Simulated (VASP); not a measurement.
HfC:

```
Hf C
1.0
     0.00000    2.32500    2.32500
     2.32500    0.00000    2.32500
     2.32500    2.32500    0.00000
Hf C
1 1
Direct
  0.50000 0.50000 0.50000
  0.00000 0.00000 0.00000
```

Base run:

| Quantity | Value |
| --- | --- |
| Program | VASP 6.6.1 |
| Functional | r2SCAN |
| Potentials or basis | VASP PAW PBE potentials, release 64 (Hf_pv, C) |
| Cutoff | 660 eV |
| k mesh | 11 × 11 × 11 |
| Occupations | fermi-dirac, width 0.1 eV |
| Spin | no spin polarisation |

Its results: band gap on the k mesh zero (bands 7 and 8 overlap by 1.48 eV); pressure -2.6 GPa.

Q: The run is repeated on the same cell with these changes: functional from r2SCAN to PBE; cutoff from 660 eV to 600 eV. What comes out?

A: Band gap on the k mesh zero (bands 7 and 8 overlap by 1.43 eV); pressure -0.5 GPa.

Caveats: spin-orbit coupling is left out, which moves the levels of the heavy elements; the PAW data sets were made with another functional, which shifts forces and pressure a little (at least some runs).

Wall-clock times with 2 atoms in the input: PBE single point, 80 s on one MPI rank of Intel Xeon 8481C; r2SCAN single point, 2.6 min on one MPI rank of Intel Xeon (Emerald Rapids). The times give a sense of scale, and aren't a controlled comparison. The hosts were shared with other jobs.
